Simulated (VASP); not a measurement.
Wanted: the native input for a VASP 6.6.1 run.

```yaml
Task: relaxation of cell and atoms
Functional: r2SCAN
Dispersion: rVV10
Potentials_or_basis: VASP PAW PBE potentials, release 64 (Si, C)
Cutoff: 660 eV
k_mesh: 12 × 12 × 12
Occupations: gaussian, width 0.02 eV
Spin: no spin polarisation
Target_pressure: 125 GPa
Dipole_correction: no
Further_INCAR_settings: ALGO = Normal; EDIFF = 1e-07; IBRION = 2; EDIFFG = -0.002; NSW = 100; ISIF = 3
```

SiC:

```
Si C
1.0
     0.00000    1.96450    1.96450
     1.96450    0.00000    1.96450
     1.96450    1.96450    0.00000
Si C
1 1
Cartesian
  0.0000 0.0000 0.0000
  0.9822 0.9822 0.9822
```

These files were run (other wordings do the same):

POSCAR

```
SiC
1.0
    0.0000000000      1.9644981315      1.9644981315
    1.9644981315      0.0000000000      1.9644981315
    1.9644981315      1.9644981315      0.0000000000
Si C
1 1
Direct
    0.0000000000      0.0000000000      0.0000000000
    0.2500000000      0.2500000000      0.2500000000
```

INCAR.step1

```
SYSTEM = SiC
ALGO     = Normal         ! electronic algorithm
EDIFF    = 1E-5           ! SCF threshold, eV
EDIFFG   = -0.005         ! ionic threshold
ENCUT    = 660            ! plane-wave cutoff, eV
GGA      = PE             ! functional
GGA_COMPAT= .FALSE.      
IBRION   = 2              ! ionic algorithm
ISIF     = 3              ! what is computed and relaxed
ISMEAR   = 0              ! smearing method
LASPH    = .TRUE.         ! aspherical terms in the spheres
LCHARG   = .FALSE.        ! write CHGCAR
LREAL    = .FALSE.        ! projectors in reciprocal space
LWAVE    = .TRUE.         ! write WAVECAR
NELM     = 120            ! most SCF steps
NELMIN   = 4            
NSW      = 100            ! ionic steps
PREC     = Accurate       ! precision mode
SIGMA    = 0.02           ! smearing width, eV
```

INCAR.step2

```
SYSTEM = SiC
ALGO     = Normal         ! electronic algorithm
BPARAM   = 11.95        
CPARAM   = 0.0093       
EDIFF    = 1E-7           ! SCF threshold, eV
EDIFFG   = -0.002         ! ionic threshold
ENCUT    = 660            ! plane-wave cutoff, eV
GGA_COMPAT= .FALSE.      
IBRION   = 2              ! ionic algorithm
ISIF     = 3              ! what is computed and relaxed
ISMEAR   = 0              ! smearing method
ISTART   = 1            
IVDW_NL  = 2            
LASPH    = .TRUE.         ! aspherical terms in the spheres
LCHARG   = .FALSE.        ! write CHGCAR
LMIXTAU  = .TRUE.       
LREAL    = .FALSE.        ! projectors in reciprocal space
LUSE_VDW = .TRUE.       
LWAVE    = .FALSE.        ! write WAVECAR
METAGGA  = R2SCAN         ! meta-GGA
NELM     = 120            ! most SCF steps
NELMIN   = 4            
NSW      = 100            ! ionic steps
PREC     = Accurate       ! precision mode
PSTRESS  = 1250.0       
SIGMA    = 0.02           ! smearing width, eV
```

KPOINTS

```
k-points
0
G
  12 12 12
  0 0 0
```

Potentials or basis: VASP PAW PBE potentials, release 64 (Si, C).

Launch:

```sh
$ cat potpaw_PBE.64/Si/POTCAR potpaw_PBE.64/C/POTCAR > POTCAR
$ cp INCAR.step1 INCAR
$ mpirun -np 1 vasp_std > vasp.out
$ cp INCAR.step2 INCAR
$ mpirun -np 1 vasp_std > vasp.out
```

Results of the run:

```json
{"Relaxed volume": "7.57 Å³/atom", "Relaxed cell": "a = 2.777 Å, b = 2.777 Å, c = 2.777 Å, α = 60.00°, β = 60.00°, γ = 60.00°", "Space group after relaxing (to 0.1 Å)": "F-43m (No. 216)", "Energy change on relaxing (the run minimises the enthalpy)": "+7.7 meV/atom", "Ionic steps": "3", "Pressure after relaxing": "125.0 GPa", "Band gap on the k mesh": "1.44 eV (least direct gap 5.35 eV)"}
```

Caveat: the cell is relaxed towards a set pressure, so the run minimises the enthalpy, not the energy; the PAW data sets were made with another functional, which shifts forces and pressure a little.

Run time: 3.9 min on 1 thread of Intel Xeon 8481C, on a shared host, peak memory 0.22 GiB.
